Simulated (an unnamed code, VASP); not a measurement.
**Ni: VASP beside the unnamed code**

Contents of POSCAR:

```
Ni
1.0
    0.0000000000      1.7511910369      1.7511910369
    1.7511910369      0.0000000000      1.7511910369
    1.7511910369      1.7511910369      0.0000000000
Ni
1
Direct
    0.0000000000      0.0000000000      0.0000000000
```

Contents of INCAR.step1:

```
SYSTEM = Ni
ALGO = Normal ; EDIFF = 1E-5
ENCUT = 520 ; GGA = PE
ISIF = 2 ; ISMEAR = 0
ISPIN = 2 ; KPAR = 4
LASPH = .TRUE. ; LCHARG = .FALSE.
LMAXMIX = 4 ; LORBIT = 11
LREAL = .FALSE. ; LWAVE = .TRUE.
MAGMOM = 1.04 ; NBANDS = 15
NELM = 150 ; PREC = Accurate
SIGMA = 0.05
```

Contents of INCAR.step2:

```
SYSTEM = Ni
ALGO = Normal ; EDIFF = 1E-7
ENCUT = 520 ; GGA = PE
HFSCREEN = 0.2079 ; ISIF = 2
ISMEAR = 0 ; ISPIN = 2
ISTART = 1 ; KPAR = 4
LASPH = .TRUE. ; LCHARG = .FALSE.
LHFCALC = .TRUE. ; LMAXMIX = 4
LORBIT = 11 ; LREAL = .FALSE.
LWAVE = .FALSE. ; MAGMOM = 1.04
NBANDS = 15 ; NELM = 150
PREC = Accurate ; PRECFOCK = Normal
SIGMA = 0.05
```

The input KPOINTS:

```
k-points
0
G
  10 10 10
  0 0 0
```

Input for the unnamed code:

```yaml
crystal:
  lattice:
    - [0.0, 1.7511910369, 1.7511910369]
    - [1.7511910369, 0.0, 1.7511910369]
    - [1.7511910369, 1.7511910369, 0.0]
  atoms:
    - { symbol: Ni, position: [0.0, 0.0, 0.0], spin: 1.04 }
basis:
  ecutwfc: 600
  ecutrho_ratio: 5
kpoints:
  mp_grid: { grid: [10, 10, 10] }
  band_path:
    path:
      - [[0.0, 0.0, 0.0], [0.5, 0.0, 0.5], [0.625, 0.25, 0.625]]
      - [[0.375, 0.375, 0.75], [0.0, 0.0, 0.0], [0.5, 0.5, 0.5], [0.5, 0.25, 0.75], [0.5, 0.0, 0.5]]
    npoints: 4
hamiltonian:
  xc: hse06
scf:
  occupations: { method: gaussian, width: 0.05 }
  n_extra_bands: 8
output:
  forces: true
  stress: true
  eigenvalues: true
  populations: true
  dos: { projected: true, de: 0.02 }
  bader: false
magnetization:
  spin_polarized: true
checkpoint:
  read: start.run
  write: ck
  compress: false
  write_wavefunctions: false
  write_every: 100000
```

Alike in both runs: task single point; functional HSE06; k mesh 10 × 10 × 10; occupations gaussian, width 0.05 eV; collinear spin.

```csv
,VASP,unnamed code
version,VASP 6.6.1,unnamed code
potentials or method,"VASP PAW PBE potentials, release 64 (Ni)","scalar-relativistic, plane waves, PAW"
plane-wave cutoff (eV),520,600
valence electrons in the cell,10,18
```

```tsv
	VASP	unnamed code	unnamed code less VASP
gap on the k mesh at the Fermi level (eV)	none	none	-
pressure (GPa)	-0.3	0.0	+0.35
net moment per atom (μB)	0.78	0.83	+0.047
size of the moment on the site where the two differ most (μB)	0.81	0.95	+0.137
```

Site moments also hang on the region over which each program counts them. A gap of «none» marks a metal or a gap that the smearing closes. VASP's potentials hold 10 valence electrons a cell and the unnamed code's 18, so a difference there can come from the potentials and not from the codes. The unnamed code's warnings: filled band counts differ across k points, stability check not made, stress exchange threshold loose, stress scf threshold loose.
